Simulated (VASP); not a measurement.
# GaAs (F-43m) in VASP: single point with PBEsol

Aim: the single point of GaAs with PBEsol.

Program: VASP 6.6.1. These are calculated values, not measurements. Logs are shortened: lines on timing, memory, paths and dates and some standing lists are left out, and cuts for length are marked.

**What was measured.**

From “Evidence of valence band perturbations in GaAsN/GaAs(001): A combined variable-angle spectroscopic ellipsometry and modulated photoreflectance investigation”, 2008, arxiv:0805.2212, for a bulk crystal of GaAs at 300 K: band gap 1.412 ± 0.01 eV (direct).

The runs below are set against these values where they give the same quantity.

## Step 1: The cell of the first run

It takes space group F-43m (No. 216, cubic). The conventional cell has a = 5.654 Å, b = 5.654 Å, c = 5.654 Å, α = 90.00°, β = 90.00°, γ = 90.00°. Ga (site symmetry -43m) has 4 As at 2.45 Å within 3.2 Å. Within 3.2 Å of As (site symmetry -43m) lie 4 Ga at 2.45 Å.

## Step 2: Single point, PBEsol

INCAR reads:

```
ALGO = Normal
EDIFF = 1E-6
ENCUT = 500
GGA = PS
GGA_COMPAT = False
ISIF = 2
ISMEAR = 0
LASPH = True
LCHARG = False
LREAL = False
LWAVE = False
NBANDS = 16
NELM = 120
PREC = Accurate
SIGMA = 0.01
```

KPOINTS reads:

```
k-points
0
Gamma
  7 7 7
```

POSCAR reads:

```
GaAs
1.0
    3.9977700000      0.0000000000      0.0000000000
    1.9988850000      3.4621703785      0.0000000000
    1.9988850000      1.1540567928      3.2641655363
Ga As
1 1
Direct
    0.0000000000      0.0000000000      0.0000000000
    0.2500000000      0.2500000000      0.2500000000
```

Potentials or basis: VASP PAW PBE potentials, release 64 (Ga_d, As).

Command:

```sh
> cat potpaw_PBE.64/Ga_d/POTCAR potpaw_PBE.64/As/POTCAR > POTCAR
> mpirun -np 1 vasp_std > vasp.out
```

OUTCAR:

```text
EDIFF = 1E-6
   ENCUT = 500
   GGA = PS
   ISIF = 2
   ISMEAR = 0
   LASPH = True
   LREAL = False
   NELM = 120
   PREC = Accurate

 ion  position               nearest neighbor table
   1  0.000  0.000  0.000-   2 2.45   2 2.45   2 2.45   2 2.45
   2  0.250  0.250  0.250-   1 2.45   1 2.45   1 2.45   1 2.45

  LATTYP: Found a face centered cubic cell.
 ALAT       =     5.6537005533

  Lattice vectors:

 A1 = (   3.9977700000,   0.0000000000,   0.0000000000)
 A2 = (   1.9988850000,   3.4621703785,   0.0000000000)
 A3 = (   1.9988850000,   1.1540567928,   3.2641655363)

Analysis of symmetry for initial positions (statically):
=====================================================================
 Subroutine PRICEL returns:
 Original cell was already a primitive cell.

 Routine SETGRP: Setting up the symmetry group for a
 face centered cubic supercell.

 Subroutine GETGRP returns: Found 24 space group operations
 (whereof 24 operations were pure point group operations)
 out of a pool of 48 trial point group operations.

The static configuration has the point symmetry T_d .

Analysis of symmetry for dynamics (positions and initial velocities):
=====================================================================
 Subroutine PRICEL returns:
 Original cell was already a primitive cell.

 Routine SETGRP: Setting up the symmetry group for a
 face centered cubic supercell.

 Subroutine GETGRP returns: Found 24 space group operations
 (whereof 24 operations were pure point group operations)
 out of a pool of 48 trial point group operations.

The dynamic configuration has the point symmetry T_d .

 Subroutine INISYM returns: Found 24 space group operations
 (whereof 24 operations are pure point group operations),
 and found     1 'primitive' translations

----------------------------------------------------------------------------------------

                                     Primitive cell

  volume of cell :      45.1792

  direct lattice vectors                    reciprocal lattice vectors
     3.997770000  0.000000000  0.000000000     0.250139453 -0.144418080 -0.102119004
     1.998885000  3.462170379  0.000000000     0.000000000  0.288836161 -0.102119004
     1.998885000  1.154056793  3.264165536     0.000000000  0.000000000  0.306357012

  length of vectors
     3.997770000  3.997770000  3.997770000     0.306357012  0.306357012  0.306357012

  position of ions in fractional coordinates (direct lattice)
     0.000000000  0.000000000  0.000000000
     0.250000000  0.250000000  0.250000000

  ion indices of the primitive-cell ions
   primitive index   ion index
                 1           1
                 2           2

----------------------------------------------------------------------------------------

 KPOINTS: k-points

Automatic generation of k-mesh.
 Grid dimensions read from file:
 generate k-points for:    7    7    7

 Generating k-lattice:

  Cartesian coordinates                     Fractional coordinates (reciprocal lattice)
     0.035734208 -0.020631154 -0.014588429     0.142857143 -0.000000000 -0.000000000
     0.000000000  0.041262309 -0.014588429     0.000000000  0.142857143  0.000000000
     0.000000000  0.000000000  0.043765287     0.000000000  0.000000000  0.142857143

  Length of vectors
     0.043765287  0.043765287  0.043765287

  Shift w.r.t. Gamma in fractional coordinates (k-lattice)
     0.000000000  0.000000000  0.000000000

 Subroutine IBZKPT returns following result:
 ===========================================

 Found     20 irreducible k-points:

 Following reciprocal coordinates:
            Coordinates               Weight
  0.000000  0.000000  0.000000      1.000000
  0.142857  0.000000  0.000000      8.000000
  0.285714  0.000000  0.000000      8.000000
  0.428571 -0.000000  0.000000      8.000000
  0.142857  0.142857  0.000000      6.000000
  0.285714  0.142857  0.000000     24.000000
[... 12 lines left out ...]
 -0.428571  0.428571  0.142857     24.000000
 -0.285714  0.428571  0.142857     24.000000
   k-points           NKPTS =     20   k-points in BZ     NKDIM =     20   number of bands    NBANDS=     16
   number of dos      NEDOS =    301   number of ions     NIONS =      2
   total plane-waves  NPLWV =  27000
   dimension x,y,z NGX =    30 NGY =   30 NGZ =   30
   dimension x,y,z NGXF=    60 NGYF=   60 NGZF=   60
   ions per type =               1   1
   NGX,Y,Z   is equivalent  to a cutoff of  12.48, 12.48, 12.48 a.u.
   NGXF,Y,Z  is equivalent  to a cutoff of  24.95, 24.95, 24.95 a.u.
 SYSTEM =  unknown system
   PREC   = accura    normal or accurate (medium, high low for compatibility)
   ISTART =      0    job   : 0-new  1-cont  2-samecut
   ICHARG =      2    charge: 1-file 2-atom 10-const
   ISPIN  =      1    spin polarized calculation?
   LNONCOLLINEAR =      F non collinear calculations
   LSORBIT =      F    spin-orbit coupling
   LASPH  =      T    aspherical Exc in radial PAW
   ENCUT  =  500.0 eV  36.75 Ry    6.06 a.u.   7.29  7.29  7.29*2*pi/ulx,y,z
   NELM   =    120;   NELMIN=  2; NELMDL= -5     # of ELM steps
   EDIFF  = 0.1E-05   stopping-criterion for ELM
   LREAL  =      F    real-space projection
   EDIFFG = 0.1E-04   stopping-criterion for IOM
   NSW    =      0    number of steps for IOM
   IBRION =     -1    ionic relax: 0-MD 1-quasi-New 2-CG
   NFREE  =      0    steps in history (QN), initial steepest desc. (CG)
   ISIF   =      2    stress and relaxation
   ISYM   =      2    0-nonsym 1-usesym 2-fastsym
   POTIM  = 0.5000    time-step for ionic-motion
   TEBEG  =    0.0;   TEEND  =   0.0 temperature during run
   PSTRESS=    0.0 pullay stress
   NELECT =      18.0000    total number of electrons
   NUPDOWN=      -1.0000    fix difference up-down
   EMIN   =  10.00;   EMAX   =-10.00  energy-range for DOS
   EFERMI =   0.00;   METHOD = LEGACY
   ISMEAR =     0;   SIGMA  =   0.01  broadening in eV -4-tet -1-fermi 0-gaus
   EFERMI_NEDOS =   21; number of points for ismear=-14 and -15
   IALGO  =     38    algorithm
   IMIX   =      4    mixing-type and parameters
     AMIX     =   0.40;   BMIX     =  1.00
     AMIX_MAG =   1.60;   BMIX_MAG =  1.00
  volume/ion in A,a.u.               =      22.59       152.44
  Fermi-wavevector in a.u.,A,eV,Ry     =   1.204628  2.276416 19.743795  1.451128
  Thomas-Fermi vector in A             =   2.340347
   LORBIT       =      0    0 simple, 1 ext, 2 COOP (PROOUT), +10 PAW based schemes
   GGA     = PS    functional components
   LHFCALC =     F    Hartree Fock is set to
   AEXX    =    0.0000 exact exchange contribution
   IVDW    =     0    specifies the selected vdW correction
   LEPSILON=     F    determine dielectric tensor
   LRPA    =     F    only Hartree local field effects (RPA)
 non-spin polarized calculation
 Gauss-broadening in eV      SIGMA  =   0.01
  energy-cutoff  :      500.00
  volume of cell :       45.18
 maximum number of plane-waves:      1161
 NGX is ok and might be reduce to    30
   NGX = 15   NGY = 15   NGZ = 15

 number of electron      17.9999995 magnetization

 Free energy of the ion-electron system (eV)
  ---------------------------------------------------
  ext. energy  EPLUGINS =         0.00000000
  ---------------------------------------------------
  free energy    TOTEN  =        -9.08095319 eV

  energy without entropy =       -9.08095319  energy(sigma->0) =       -9.08095319

 E-fermi :   3.9270     XC(G=0):  -9.7712

 val. band max:        3.8084359424   @ k =   0.0000   0.0000   0.0000
 cond. band min:       4.2628155025   @ k =   0.0000   0.0000   0.0000
 fundamental gap:      0.4543795601
 Fermi energy:         3.9269976927

 k-point     1 :       0.0000    0.0000    0.0000
  band No.  band energies     occupation
      1     -10.9721      2.00000
      2     -10.9721      2.00000
      3     -10.9721      2.00000
      4     -10.8921      2.00000
      5     -10.8921      2.00000
      6      -8.9443      2.00000
[... 8 lines left out ...]
     15      13.9153      0.00000
     16      13.9153      0.00000

 k-point     2 :       0.1429    0.0000    0.0000
  band No.  band energies     occupation
      1     -10.9897      2.00000
      2     -10.9675      2.00000
      3     -10.9675      2.00000
      4     -10.8923      2.00000
      5     -10.8923      2.00000
      6      -8.7056      2.00000
[... 8 lines left out ...]
     15      12.9073      0.00000
     16      12.9073      0.00000

 k-point     3 :       0.2857    0.0000    0.0000
  band No.  band energies     occupation
      1     -11.0249      2.00000
      2     -10.9586      2.00000
      3     -10.9586      2.00000
      4     -10.8914      2.00000
      5     -10.8914      2.00000
      6      -8.0568      2.00000
[... 8 lines left out ...]
     15      12.9709      0.00000
     16      12.9709      0.00000

 k-point     4 :       0.4286   -0.0000    0.0000
  band No.  band energies     occupation
      1     -11.0499      2.00000
      2     -10.9531      2.00000
      3     -10.9531      2.00000
      4     -10.8888      2.00000
      5     -10.8888      2.00000
      6      -7.3102      2.00000
[... 8 lines left out ...]
     15      14.7551      0.00000
     16      14.7551      0.00000
[... 248 lines left out ...]
 k-point    18 :      -0.4286    0.2857    0.1429
  band No.  band energies     occupation
      1     -11.0621      2.00000
      2     -10.9459      2.00000
      3     -10.9373      2.00000
      4     -10.8993      2.00000
      5     -10.8880      2.00000
      6      -6.8568      2.00000
[... 8 lines left out ...]
     15      14.8505      0.00000
     16      16.1670      0.00000

 k-point    19 :      -0.4286    0.4286    0.1429
  band No.  band energies     occupation
      1     -11.0741      2.00000
      2     -10.9355      2.00000
      3     -10.9282      2.00000
      4     -10.9085      2.00000
      5     -10.8838      2.00000
      6      -6.5755      2.00000
[... 8 lines left out ...]
     15      15.7019      0.00000
     16      17.2002      0.00000

 k-point    20 :      -0.2857    0.4286    0.1429
  band No.  band energies     occupation
      1     -11.0709      2.00000
      2     -10.9411      2.00000
      3     -10.9289      2.00000
      4     -10.9031      2.00000
      5     -10.8879      2.00000
      6      -6.4434      2.00000
[... 8 lines left out ...]
     15      15.1679      0.00000
     16      17.4444      0.00000

------------------------ aborting loop because EDIFF is reached ----------------------------------------

  FORCE on cell =-STRESS in cart. coord.  units (eV):
  Direction    XX          YY          ZZ          XY          YZ          ZX
  --------------------------------------------------------------------------------------
  -------------------------------------------------------------------------------------
  Total        0.0909402      0.0909402      0.0909402     -0.0000000     -0.0000000      0.0000000
  in kB        3.2249868      3.2249868      3.2249868     -0.0000000     -0.0000000      0.0000000
  external PRESSURE =       3.2249868 kB  Pullay stress =       0.0000000 kB

 VOLUME and BASIS-vectors are now :
 -----------------------------------------------------------------------------
  energy-cutoff  :      500.00
  volume of cell :       45.18
      direct lattice vectors                 reciprocal lattice vectors
     3.997770000  0.000000000  0.000000000     0.250139453 -0.144418080 -0.102119004
     1.998885000  3.462170379  0.000000000     0.000000000  0.288836161 -0.102119004
     1.998885000  1.154056793  3.264165536     0.000000000  0.000000000  0.306357012

 POSITION                                       TOTAL-FORCE (eV/Angst)
 -----------------------------------------------------------------------------------
      0.00000      0.00000      0.00000        -0.000000      0.000000     -0.000000
      1.99889      1.15406      0.81604         0.000000     -0.000000      0.000000
 -----------------------------------------------------------------------------------
    total drift:                               -0.000000      0.000000     -0.000000

  FREE ENERGIE OF THE ION-ELECTRON SYSTEM (eV)
  ---------------------------------------------------
  free  energy   TOTEN  =        -9.0809531942 eV

  energy  without entropy=       -9.0809531942  energy(sigma->0) =       -9.08095319
```

It took 19 s on 1 thread of Intel Xeon Platinum 8375C at 2.90GHz (Ice Lake), shared host; peak memory 0.17 GiB.

What came out:

```yaml
Free_energy: -9.0810 eV
Pressure: 0.3 GPa
Band_gap_on_the_k_mesh: 0.45 eV, direct
```

Caveat: the PAW data sets were made with another functional, which shifts forces and pressure a little.

## Step 3: Comparison with measurements

Step 2. A measured gap of GaAs is 1.412 eV (direct; 300 K; “Evidence of valence band perturbations in GaAsN/GaAs(001): A combined variable-angle spectroscopic ellipsometry and modulated photoreflectance investigation”, 2008, arxiv:0805.2212); the calculated 0.45 eV misses it by -0.96 eV. 3 values of this kind are on record (1.412 to 1.51 eV); this one was drawn at random among those near their median, those with a stated uncertainty first. Spin-orbit coupling on As, Ga is left out. The value is that of PBEsol, without temperature or zero-point motion. Semilocal functionals fall short of measured gaps as a rule.
